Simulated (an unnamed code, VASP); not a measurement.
Given: the input of a run of VASP 6.6.1 on AlAs.

INCAR

```
SYSTEM = AlAs
  PREC = Accurate
  ENCUT = 500
  EDIFF = 1E-6
  ISMEAR = -1
  SIGMA = 0.1
  LREAL = .FALSE.
  LASPH = .TRUE.
  NELM = 120
  ALGO = Normal
  ISIF = 2
  LWAVE = .FALSE.
  LCHARG = .FALSE.
  GGA = RE
  IVDW = 13
  NBANDS = 11
  GGA_COMPAT = .FALSE.
```

KPOINTS

```
regular mesh
0
G
  8 8 8
  0 0 0
```

File POSCAR:

```
AlAs
1.0
    0.0000000000      2.8676463766      2.8676463766
    2.8676463766      0.0000000000      2.8676463766
    2.8676463766      2.8676463766      0.0000000000
As Al
1 1
Direct
    0.2500000000      0.2500000000      0.2500000000
    0.0000000000      0.0000000000      0.0000000000
```

Potentials or basis: VASP PAW PBE potentials, release 64 (As, Al).

Run with:

```console
$ cat potpaw_PBE.64/As/POTCAR potpaw_PBE.64/Al/POTCAR > POTCAR
$ mpirun -np 1 vasp_std > vasp.out
```

Task: Set up the same calculation for the unnamed code. Potentials there: unnamed-code PAW.

Result: As run (the cutoff follows the program's own potentials):

Contents of input.yaml:

```yaml
crystal:
  lattice:
    - [0.0, 2.8676463766, 2.8676463766]
    - [2.8676463766, 0.0, 2.8676463766]
    - [2.8676463766, 2.8676463766, 0.0]
  atoms:
    - { symbol: As, position: [0.25, 0.25, 0.25] }
    - { symbol: Al, position: [0.0, 0.0, 0.0] }
hamiltonian:
  xc: revpbe
  pseudopotentials: { kind: paw }
  dispersion: d4
kpoints:
  mp_grid: { grid: [8, 8, 8] }
scf:
  occupations: { method: fermi_dirac, width: 0.1 }
output:
  forces: true
  stress: true
  eigenvalues: true
```

Potentials or basis: unnamed-code PAW.

Command:

```sh
$ dft run input.yaml --threads 1 --pin off --max-ram 3584MiB --backend cpu --events-out ev --progress --plain --runs-dir out
```

Both were run:

|  | VASP | unnamed code | unnamed code less VASP |
| --- | --- | --- | --- |
| gap on the k mesh at the Fermi level (eV) | 1.56 | 1.57 | +0.007 |
| least direct gap on the mesh (eV) | 1.85 | 1.85 | -0.006 |
| pressure (GPa) | -3.2 | -3.3 | -0.09 |

VASP's potentials were made for PBE, not for revPBE. VASP's potentials hold 8 valence electrons a cell and the unnamed code's 18, so a difference there can come from the potentials and not from the codes.

Cost of the runs:

|  | VASP | unnamed code |
| --- | --- | --- |
| wall time | not given | 1.8 s |
| run on | 1 core | 1 thread |
| processor | AMD EPYC 7R13 | Intel Xeon at 2.3 GHz |
| launch command | `mpirun -np 1 vasp_std > vasp.out` | `dft run input.yaml --threads 1 --pin off --max-ram 3584MiB --backend cpu --events-out ev --progress --plain --runs-dir out` |

Each run was timed once on a host shared with other jobs, which can slow it. A run may also have computed things that aren't shown. The unnamed code was a development build. These times show the scale of the cost.
